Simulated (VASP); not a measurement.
A run of VASP 6.6.1 is set up as follows.

INCAR

```
SYSTEM = Sc
PREC = Accurate
ENCUT = 520
EDIFF = 1E-7
ISMEAR = -1
SIGMA = 0.1
LREAL = .False.
LASPH = .True.
NELM = 60
ALGO = Normal
ISIF = 2
LWAVE = .False.
LCHARG = .False.
GGA = B5
ALDAX = 1.0
AGGAX = 1.0
AGGAC = 1.0
ALDAC = 0.0
NBANDS = 18
ISYM = 0
```

The input KPOINTS:

```
Automatic mesh
0
Gamma
  11 11 8
  0 0 0
```

POSCAR

```
Sc
1.0
   -2.8476972558      2.8474950123      1.5596181584
    2.8474950123     -2.8476972558      1.5596181584
    2.8475237548      2.8475237548     -1.5599885678
Sc
2
Direct
    0.9999983892      0.0000016108      0.0000000000
    0.7500016108      0.2499983892      0.5000000000
```

Potentials or basis: VASP PAW PBE potentials, release 64 (Sc_sv).

Run with:

```bash
$ cat potpaw_PBE.64/Sc_sv/POTCAR > POTCAR
$ mpirun -np 1 vasp_std > vasp.out
```

Q: Estimate the band gap on the k mesh.

A: Zero (bands 11 and 12 overlap by 0.85 eV).

Q: Estimate the pressure.

A: 0.0 GPa.

Caveat: the PAW data sets were made with another functional, which shifts forces and pressure a little.

Time and hardware: the BLYP single point behind this (2 atoms in its input) took 2.9 min of wall time on one MPI rank of Intel Xeon 6975P-C (Granite Rapids). The host was shared with other jobs, which can slow a run.
